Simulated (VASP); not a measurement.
A run of VASP 6.6.1:

INCAR

```
ALGO = Normal
EDIFF = 1E-8
ENCUT = 500
GGA = PS
GGA_COMPAT = F
IBRION = 8
ISIF = 2
ISMEAR = -1
LASPH = T
LCHARG = T
LREAL = F
LWAVE = F
NELM = 120
NSW = 1
PREC = Accurate
SIGMA = 0.15
```

Contents of KPOINTS:

```
k-points
0
Gamma
  20 20 20
```

Contents of POSCAR:

```
Ir
1.0
    0.0000000000      1.9161320203      1.9161320203
    1.9161320203      0.0000000000      1.9161320203
    1.9161320203      1.9161320203      0.0000000000
Ir
1
Direct
    0.0000000000      0.0000000000      0.0000000000
```

Potentials or basis: VASP PAW PBE potentials, release 64 (Ir).

The run is started by

```bash
$ cat potpaw_PBE.64/Ir/POTCAR > POTCAR
$ mpirun -np 1 vasp_std > vasp.out
```

Hardware: 1 thread of Intel Xeon 8481C, with other jobs on the host.

Question: Estimate the wall time of this run.

Answer: It took 100 s on 1 thread of Intel Xeon 8481C (shared host), peak memory 0.27 GiB. Counts: scf iterations 28, k points 256.
